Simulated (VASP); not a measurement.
# SiNi (Pnma) in VASP: a series of runs, part 2 of 2

VASP 6.6.1.

## 3. Single point, PBE (strain +0.0100 x Voigt [0, 1, 0, 0, 0, 0])

File INCAR:

```
SYSTEM = SiNi
PREC = Accurate ; ENCUT = 520
EDIFF = 1E-7 ; ISMEAR = 0
SIGMA = 0.15 ; LREAL = .False.
LASPH = .True. ; NELM = 100
ALGO = Normal ; ISIF = 2
LWAVE = .False. ; LCHARG = .True.
GGA = PE ; LELF = .True.
LVHAR = .True. ; NBANDS = 38
```

File KPOINTS:

```
Automatic mesh
0
Gamma
  8 12 8
  0 0 0
```

File POSCAR:

```
SiNi
1.0
    5.1540864102      0.0000000000      0.0000000000
    0.0000000000      3.4092448887      0.0000000000
    0.0000000000      0.0000000000      5.6197139747
Si Ni
4 4
Direct
    0.3212470398      0.7500000000      0.0840781290
    0.1787529602      0.2500000000      0.5840781290
    0.8212470398      0.7500000000      0.4159218710
    0.6787529602      0.2500000000      0.9159218710
    0.0082175838      0.2500000000      0.1884869323
    0.4917824162      0.7500000000      0.6884869323
    0.5082175838      0.2500000000      0.3115130677
    0.9917824162      0.7500000000      0.8115130677
```

Potentials or basis: VASP PAW PBE potentials, release 64 (Si, Ni).

On the command line:

```bash
$ cat potpaw_PBE.64/Si/POTCAR potpaw_PBE.64/Ni/POTCAR > POTCAR
$ mpirun -np 1 vasp_std > vasp.out
```

OUTCAR:

```text
SYSTEM = SiNi
   PREC = Accurate
   ENCUT = 520
   EDIFF = 1E-7
   ISMEAR = 0
   LREAL = .False.
   LASPH = .True.
   NELM = 100
   ISIF = 2
   GGA = PE

 ion  position               nearest neighbor table
   1  0.321  0.750  0.084-   8 2.29   7 2.34   7 2.34   6 2.39   5 2.42   5 2.42   4 2.68   4 2.68

   2  0.179  0.250  0.584-   7 2.29   8 2.34   8 2.34   5 2.39   6 2.42   6 2.42   3 2.68   3 2.68

   3  0.821  0.750  0.416-   6 2.29   5 2.34   5 2.34   8 2.39   7 2.42   7 2.42   2 2.68   2 2.68

   4  0.679  0.250  0.916-   5 2.29   6 2.34   6 2.34   7 2.39   8 2.42   8 2.42   1 2.68   1 2.68

   5  0.008  0.250  0.188-   4 2.29   3 2.34   3 2.34   2 2.39   1 2.42   1 2.42   7 2.67   7 2.67
                             8 2.72   8 2.72
   6  0.492  0.750  0.688-   3 2.29   4 2.34   4 2.34   1 2.39   2 2.42   2 2.42   8 2.67   8 2.67
                             7 2.72   7 2.72
   7  0.508  0.250  0.312-   2 2.29   1 2.34   1 2.34   4 2.39   3 2.42   3 2.42   5 2.67   5 2.67
                             6 2.72   6 2.72
   8  0.992  0.750  0.812-   1 2.29   2 2.34   2 2.34   3 2.39   4 2.42   4 2.42   6 2.67   6 2.67
                             5 2.72   5 2.72

  LATTYP: Found a simple orthorhombic cell.
[... 209 lines left out ...]
      2       0.6489      2.00000
      3       1.9216      2.00000
      4       2.5011      2.00000
      5       3.7991      2.00000
      6       4.2407      2.00000
[... 973 lines left out ...]
     37      15.9328      0.00000
     38      16.8443      0.00000

 [... further k-points ...]

------------------------ aborting loop because EDIFF is reached ----------------------------------------

  FORCE on cell =-STRESS in cart. coord.  units (eV):
  Direction    XX          YY          ZZ          XY          YZ          ZX
  --------------------------------------------------------------------------------------
  -------------------------------------------------------------------------------------
  Total       -0.7297763     -1.5873572     -0.7049920     -0.0000000      0.0000000      0.0000000
  in kB      -11.8406688    -25.7549751    -11.4385425     -0.0000000      0.0000000      0.0000000
  external PRESSURE =     -16.3447288 kB  Pullay stress =       0.0000000 kB

 VOLUME and BASIS-vectors are now :
 -----------------------------------------------------------------------------
  energy-cutoff  :      520.00
  volume of cell :       98.75
      direct lattice vectors                 reciprocal lattice vectors
     5.154086410  0.000000000  0.000000000     0.194020806  0.000000000  0.000000000
     0.000000000  3.409244889  0.000000000     0.000000000  0.293320085  0.000000000
     0.000000000  0.000000000  5.619713975     0.000000000  0.000000000  0.177944999

 POSITION                                       TOTAL-FORCE (eV/Angst)
 -----------------------------------------------------------------------------------
      1.65574      2.55693      0.47250        -0.001492      0.000000      0.070168
      0.92131      0.85231      3.28235         0.001492      0.000000      0.070168
      4.23278      2.55693      2.33736        -0.001492      0.000000     -0.070168
      3.49835      0.85231      5.14722         0.001492      0.000000     -0.070168
      0.04235      0.85231      1.05924         0.013002      0.000000      0.036446
      2.53469      2.55693      3.86910        -0.013002     -0.000000      0.036446
      2.61940      0.85231      1.75061         0.013002     -0.000000     -0.036446
      5.11173      2.55693      4.56047        -0.013002     -0.000000     -0.036446
 -----------------------------------------------------------------------------------
    total drift:                               -0.000000      0.000000      0.000000

  FREE ENERGIE OF THE ION-ELECTRON SYSTEM (eV)
  ---------------------------------------------------
  free  energy   TOTEN  =       -47.6032005514 eV

  energy  without entropy=      -47.5824072791  energy(sigma->0) =      -47.59280392
```

OSZICAR:

```text
N       E                     dE             d eps       ncg     rms          rms(c)
DAV:   1     0.365239805946E+03    0.36524E+03   -0.24162E+04 13300   0.172E+03
DAV:   2    -0.235817146029E+02   -0.38882E+03   -0.37284E+03 13330   0.362E+02
DAV:   3    -0.536023092059E+02   -0.30021E+02   -0.28916E+02 15012   0.120E+02
DAV:   4    -0.546012741502E+02   -0.99896E+00   -0.99320E+00 15794   0.200E+01
DAV:   5    -0.546345577067E+02   -0.33284E-01   -0.33270E-01 16356   0.351E+00    0.278E+01
DAV:   6    -0.648921018404E+02   -0.10258E+02   -0.13547E+02 15398   0.171E+02    0.385E+01
DAV:   7    -0.476127047215E+02    0.17279E+02   -0.43534E+01 15604   0.106E+02    0.615E+00
DAV:   8    -0.477116956749E+02   -0.98991E-01   -0.66772E+00 19544   0.203E+01    0.384E+00
DAV:   9    -0.476055100676E+02    0.10619E+00   -0.60119E-01 16732   0.976E+00    0.784E-01
DAV:  10    -0.476046448829E+02    0.86518E-03   -0.23249E-02 16280   0.170E+00    0.496E-01
DAV:  11    -0.476032504334E+02    0.13944E-02   -0.47959E-03 18568   0.860E-01    0.117E-01
DAV:  12    -0.476032481165E+02    0.23170E-05   -0.33770E-04 15282   0.123E-01    0.693E-02
DAV:  13    -0.476032000803E+02    0.48036E-04   -0.81400E-05 20758   0.107E-01    0.198E-02
DAV:  14    -0.476032009418E+02   -0.86143E-06   -0.17689E-05 14940   0.228E-02    0.546E-03
DAV:  15    -0.476032000562E+02    0.88553E-06   -0.79823E-07 18182   0.708E-03    0.360E-03
DAV:  16    -0.476032004553E+02   -0.39907E-06   -0.15370E-07  8966   0.557E-03    0.735E-04
DAV:  17    -0.476032005514E+02   -0.96114E-07   -0.88899E-08  8164   0.180E-03
   1 F= -.47603201E+02 E0= -.47592804E+02  d E =-.207933E-01
```

stdout:

```text
POSCAR found type information on POSCAR SiNi
 POSCAR found :  2 types and       8 ions
 scaLAPACK will be used
 LDA part: xc-table for (Slater+PW92), standard interpolation
 POSCAR, INCAR and KPOINTS ok, starting setup
 FFT: planning ... GRIDC
 FFT: planning ... GRID_SOFT
 FFT: planning ... GRID
 WAVECAR not read
 entering main loop
```

Wall time 11 min (1 thread of Intel Xeon Platinum 8259CL at 2.50GHz (Skylake/Cascade Lake), shared host); peak memory 0.57 GiB.

Results:

| Quantity | Value |
| --- | --- |
| Free energy | -47.6032 eV |
| Pressure | -1.6 GPa |
| Largest force | 0.070 eV/Å |
| Band gap on the k mesh | zero (bands 28 and 29 overlap by 1.81 eV) |

Forces in eV/Å, atoms in the order of the input:
```
Si  -0.001  0.000  0.070
Si   0.001  0.000  0.070
Si  -0.001  0.000 -0.070
Si   0.001  0.000 -0.070
Ni   0.013  0.000  0.036
Ni  -0.013  0.000  0.036
Ni   0.013  0.000 -0.036
Ni  -0.013  0.000 -0.036
```

Stress tensor (GPa, compression positive):
```
-1.18  0.00  0.00
 0.00 -2.58  0.00
 0.00  0.00 -1.14
```

Caveat: the cell differs from its parent crystal (strain +0.0100 x Voigt [0, 1, 0, 0, 0, 0]). Spin polarisation is off, so any magnetic state and its effect on volume and gap are missing.

## 4. Single point, PBE (strain +0.0175 x Voigt [0, 1, 0, 0, 0, 0])

File INCAR:

```
SYSTEM = SiNi
PREC     = Accurate       ! precision mode
ENCUT    = 520            ! plane-wave cutoff, eV
EDIFF    = 1E-7           ! SCF threshold, eV
ISMEAR   = 0              ! smearing method
SIGMA    = 0.15           ! smearing width, eV
LREAL    = .False.        ! projectors in reciprocal space
LASPH    = .True.         ! aspherical terms in the spheres
NELM     = 100            ! most SCF steps
ALGO     = Normal         ! electronic algorithm
ISIF     = 2              ! what is computed and relaxed
LWAVE    = .False.        ! write WAVECAR
LCHARG   = .False.        ! write CHGCAR
GGA      = PE             ! functional
NBANDS   = 38             ! bands
```

KPOINTS is that of step 3.

File POSCAR:

```
SiNi
1.0
    5.1540864066      0.0000000000      0.0000000000
    0.0000000000      3.4345610753      0.0000000000
    0.0000000000      0.0000000000      5.6197139660
Si Ni
4 4
Direct
    0.3212470392      0.7500000000      0.0840781310
    0.1787529608      0.2500000000      0.5840781310
    0.8212470392      0.7500000000      0.4159218690
    0.6787529608      0.2500000000      0.9159218690
    0.0082175761      0.2500000000      0.1884869335
    0.4917824239      0.7500000000      0.6884869335
    0.5082175761      0.2500000000      0.3115130665
    0.9917824239      0.7500000000      0.8115130665
```

Potentials or basis: VASP PAW PBE potentials, release 64 (Si, Ni).

On the command line:

```bash
$ cat potpaw_PBE.64/Si/POTCAR potpaw_PBE.64/Ni/POTCAR > POTCAR
$ mpirun -np 1 vasp_std > vasp.out
```

OUTCAR:

```text
SYSTEM = SiNi
   PREC = Accurate
   ENCUT = 520
   EDIFF = 1E-7
   ISMEAR = 0
   LREAL = .False.
   LASPH = .True.
   NELM = 100
   ISIF = 2
   GGA = PE

 ion  position               nearest neighbor table
   1  0.321  0.750  0.084-   8 2.29   7 2.35   7 2.35   6 2.39   5 2.43   5 2.43   4 2.69   4 2.69

   2  0.179  0.250  0.584-   7 2.29   8 2.35   8 2.35   5 2.39   6 2.43   6 2.43   3 2.69   3 2.69

   3  0.821  0.750  0.416-   6 2.29   5 2.35   5 2.35   8 2.39   7 2.43   7 2.43   2 2.69   2 2.69

   4  0.679  0.250  0.916-   5 2.29   6 2.35   6 2.35   7 2.39   8 2.43   8 2.43   1 2.69   1 2.69

[... 1209 lines left out ...]
  in kB      -20.6882243    -44.0566961    -19.4651615      0.0000000      0.0000000      0.0000000
  external PRESSURE =     -28.0700273 kB  Pullay stress =       0.0000000 kB

 VOLUME and BASIS-vectors are now :
 -----------------------------------------------------------------------------
  energy-cutoff  :      520.00
  volume of cell :       99.48
      direct lattice vectors                 reciprocal lattice vectors
     5.154086407  0.000000000  0.000000000     0.194020806  0.000000000  0.000000000
     0.000000000  3.434561075  0.000000000     0.000000000  0.291158019  0.000000000
     0.000000000  0.000000000  5.619713966     0.000000000  0.000000000  0.177945000

 POSITION                                       TOTAL-FORCE (eV/Angst)
 -----------------------------------------------------------------------------------
      1.65573      2.57592      0.47250         0.004328      0.000000      0.114252
      0.92131      0.85864      3.28235        -0.004328     -0.000000      0.114252
      4.23278      2.57592      2.33736         0.004328      0.000000     -0.114252
      3.49835      0.85864      5.14722        -0.004328     -0.000000     -0.114252
      0.04235      0.85864      1.05924         0.013828      0.000000      0.060054
      2.53469      2.57592      3.86910        -0.013828      0.000000      0.060054
      2.61940      0.85864      1.75061         0.013828      0.000000     -0.060054
      5.11173      2.57592      4.56047        -0.013828      0.000000     -0.060054
 -----------------------------------------------------------------------------------
    total drift:                                0.000000     -0.000000      0.000000

  FREE ENERGIE OF THE ION-ELECTRON SYSTEM (eV)
  ---------------------------------------------------
  free  energy   TOTEN  =       -47.5872511136 eV

  energy  without entropy=      -47.5664857842  energy(sigma->0) =      -47.57686845
```

It took 12 min on 1 thread of Intel Xeon (Emerald Rapids), shared host; peak memory 0.57 GiB.

What came out:

* Free energy: -47.5873 eV
* Pressure: -2.8 GPa
* Largest force: 0.114 eV/Å
* Band gap on the k mesh: zero (bands 28 and 29 overlap by 1.83 eV)

Forces on the atoms (eV/Å):
```
Si   0.004  0.000  0.114
Si  -0.004  0.000  0.114
Si   0.004  0.000 -0.114
Si  -0.004  0.000 -0.114
Ni   0.014  0.000  0.060
Ni  -0.014  0.000  0.060
Ni   0.014  0.000 -0.060
Ni  -0.014  0.000 -0.060
```

Levels at points of the mesh, in eV from the Fermi level:
| k point | band 26 | band 27 | band 28 | band 29 | band 30 | band 31 |
| --- | --- | --- | --- | --- | --- | --- |
| (0.00, 0.00, 0.00) | -1.30 | -1.09 | -0.84 | 0.69 | 1.24 | 3.14 |
| (0.50, 0.00, 0.00) | -1.76 | 0.93 | 0.93 | 1.10 | 1.10 | 3.40 |
| (0.00, 0.50, 0.00) | -1.84 | -1.31 | -1.31 | -0.58 | -0.58 | 1.95 |
| (0.50, 0.50, 0.00) | -1.61 | -1.61 | -1.61 | 0.42 | 0.42 | 0.42 |
| (0.00, 0.00, 0.50) | -1.32 | -0.19 | -0.19 | 0.77 | 0.77 | 3.11 |
| (0.50, 0.00, 0.50) | -0.91 | 0.83 | 0.83 | 2.14 | 2.14 | 2.56 |
| (0.00, 0.50, 0.50) | -1.91 | -1.61 | -1.61 | 0.21 | 0.21 | 1.20 |
| (0.50, 0.50, 0.50) | -1.82 | -1.82 | -1.82 | 2.49 | 2.49 | 2.49 |

Caveat: the cell differs from its parent crystal (strain +0.0175 x Voigt [0, 1, 0, 0, 0, 0]). Spin polarisation is off, so any magnetic state and its effect on volume and gap are missing.

## 5. Overview

| cell | gap on the mesh (eV) | pressure (GPa) | largest force (eV/Å) |
| --- | --- | --- | --- |
| a = 5.154, b = 3.392, c = 5.620 Å, 8 atoms | none | -0.8 | 0.04 |
| a = 5.154, b = 3.409, c = 5.620 Å, 8 atoms | none | -1.6 | 0.07 |
| a = 5.154, b = 3.435, c = 5.620 Å, 8 atoms | none | -2.8 | 0.11 |

Alike in all rows: task single point; level PBE; potentials or basis VASP PAW PBE potentials, release 64 (Si, Ni); no spin polarisation; k mesh 8 × 12 × 8; cutoff (eV) 520; smearing gaussian 0.15 eV.

Absolute energies hang on the potentials; compare differences alone.
